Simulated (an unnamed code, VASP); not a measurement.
**Two plane-wave programs on AlRh**

```xyz
2
Lattice="2.9484 0.0000 0.0000 0.0000 2.9484 0.0000 0.0000 0.0000 2.9484" Properties=species:S:1:pos:R:3 pbc="T T T"
Rh    0.0000    0.0000    0.0000
Al    1.4742    1.4742    1.4742
```

Alike in both runs: functional LDA; k mesh 14 × 14 × 14; occupations gaussian, width 0.1 eV; no spin polarisation.

The unnamed code relaxed the structure, and its values are those at the end. VASP's run is a single point on that final structure, the one shown.

```csv
,VASP,unnamed code
version,VASP 6.6.1,unnamed code
potentials or method,"VASP PAW LDA potentials, release 64 (Rh_pv, Al), cutoff 500 eV","scalar-relativistic, plane waves, PAW"
valence electrons in the cell,18,20
```

|  | VASP | unnamed code | unnamed code less VASP |
| --- | --- | --- | --- |
| gap on the k mesh at the Fermi level (eV) | none | none | - |
| pressure (GPa) | 0.7 | 0.0 | -0.69 |

LDA's correlation is that of Perdew and Zunger in VASP and of Perdew and Wang (1992) in the unnamed code. A gap of «none» marks a metal or a gap that the smearing closes. VASP's potentials hold 18 valence electrons a cell and the unnamed code's 20, so a difference there can come from the potentials and not from the codes.

Cost of the runs:

- unnamed code: 3.3 s of wall time on 4 threads of an Intel Xeon Platinum 8259CL (Skylake/Cascade Lake), started by `dft run input.yaml --threads 4 --pin off --max-ram 10240MiB --backend cpu --events-out ev --progress --plain --runs-dir out`.

Each time is that of a single run on a host shared with other jobs, which can slow it. The unnamed code's time covers its whole relaxation, of 4 steps. The unnamed code was a development build.
